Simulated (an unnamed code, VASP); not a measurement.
**HfS2 in VASP and in the unnamed code**

```
S Hf
1.0
     3.57090    0.00000    0.00000
    -1.78545    3.09249    0.00000
     0.00000    0.00000   22.48000
S Hf
2 1
Direct
  0.33333 0.66667 0.33473
  0.66667 0.33333 0.46607
  0.00000 0.00000 0.40037
```

Alike in both runs: task single point; functional PBE; dispersion D3(BJ); k mesh 12 × 12 × 1; occupations gaussian, width 0.04 eV; no spin polarisation.

```csv
,VASP,unnamed code
version,VASP 6.6.1,unnamed code
potentials or method,"VASP PAW PBE potentials, release 64 (S, Hf_pv), cutoff 400 eV","scalar-relativistic, plane waves, PAW"
valence electrons in the cell,22,38
```

|  | VASP | unnamed code | unnamed code less VASP |
| --- | --- | --- | --- |
| gap on the k mesh at the Fermi level (eV) | 1.06 | 1.04 | -0.019 |
| least direct gap on the mesh (eV) | 2.05 | 2.03 | -0.024 |
| rms of the force components (eV/Å) | 0.030 | 0.005 | -0.0248 |

VASP's potentials hold 22 valence electrons a cell and the unnamed code's 38, so a difference there can come from the potentials and not from the codes. The unnamed code's warnings: xc potential rough in thin density.

Spin-orbit coupling is off throughout.

Run times:

|  | VASP | unnamed code |
| --- | --- | --- |
| wall time | not given | 9.7 s |
| run on | 1 core | 2 threads |
| processor | Intel Xeon Platinum 8375C (Ice Lake) | Intel Xeon Platinum 8259CL (Skylake/Cascade Lake) |
| launch command | `mpirun -np 1 vasp_std > vasp.out` | `dft run input.yaml --threads 2 --pin off --max-ram 5120MiB --backend cpu --events-out ev --progress --plain --runs-dir out` |

Each run was timed once on a shared host, so it is rough. A time includes anything else that the run computed. The unnamed code was a development build. These times show the scale of the cost.
